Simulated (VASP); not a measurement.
Here is a VASP 6.6.1 calculation.

INCAR

```
SYSTEM = FeO
ALGO     = Normal         ! electronic algorithm
EDIFF    = 1E-7           ! SCF threshold, eV
EDIFFG   = -0.01          ! ionic threshold
ENCUT    = 520            ! plane-wave cutoff, eV
GGA      = PE             ! functional
GGA_COMPAT= .False.      
IBRION   = 2              ! ionic algorithm
ISIF     = 2              ! what is computed and relaxed
ISMEAR   = -1             ! smearing method
ISPIN    = 2              ! spin polarisation
LASPH    = .True.         ! aspherical terms in the spheres
LCHARG   = .False.        ! write CHGCAR
LDAU     = .True.         ! DFT+U
LDAUJ    = 0 0          
LDAUL    = 2 -1           ! shell
LDAUPRINT= 1            
LDAUTYPE = 2            
LDAUU    = 4.6 0          ! U, eV
LMAXMIX  = 4              ! l up to which the mixer works
LORBIT   = 11             ! projections on sites
LREAL    = .False.        ! projectors in reciprocal space
LWAVE    = .False.        ! write WAVECAR
MAGMOM   = 3.7 -3.7 0 0   ! initial moments
NELM     = 200            ! most SCF steps
NELMIN   = 4            
NSW      = 50             ! ionic steps
PREC     = Accurate       ! precision mode
SIGMA    = 0.1            ! smearing width, eV
```

File KPOINTS:

```
k-points
0
Gamma
  3 3 3
  0 0 0
```

The input POSCAR:

```
FeO
1.0
    4.3300000000      2.1650000000      2.1650000000
    2.1650000000      4.3300000000      2.1650000000
    2.1650000000      2.1650000000      4.3300000000
Fe O
2 2
Direct
    0.0000000000      0.0000000000      0.0000000000
    0.5000000000      0.5000000000      0.5000000000
    0.2565000000      0.2470000000      0.2545000000
    0.7500000000      0.7500000000      0.7500000000
```

Potentials or basis: VASP PAW PBE potentials, release 64 (Fe, O).

Command:

```console
$ cat potpaw_PBE.64/Fe/POTCAR potpaw_PBE.64/O/POTCAR > POTCAR
$ mpirun -np 1 vasp_std > vasp.out
```

Question: What does it give for the net moment?

Answer: 0.00 μB per cell.

Question: Predict the band gap on the k mesh.

Answer: Zero (filled and empty bands overlap).

Question: What does it give for the energy gained by relaxing?

Answer: 3.7 meV/atom.

Final structure:
```yaml
crystal:
  lattice:
    - [4.33000, 2.16500, 2.16500]
    - [2.16500, 4.33000, 2.16500]
    - [2.16500, 2.16500, 4.33000]
  atoms:
    - { symbol: Fe, position: [0.00169, 0.99922, 0.00117] }
    - { symbol: Fe, position: [0.50168, 0.49913, 0.50114] }
    - { symbol: O, position: [0.25552, 0.23957, 0.25563] }
    - { symbol: O, position: [0.74762, 0.75907, 0.74656] }
```

Caveat: the k points lie up to 0.80 Å⁻¹ apart, too coarse for converged energies, forces and pressures. The state reached can hang on the start; a lower one may exist.

Cost: the PBE+U relaxation behind this (4 atoms in its input) needed 22 min (wall time) on one MPI rank of virtual AMD Turin. The host was shared, so the time is rough.
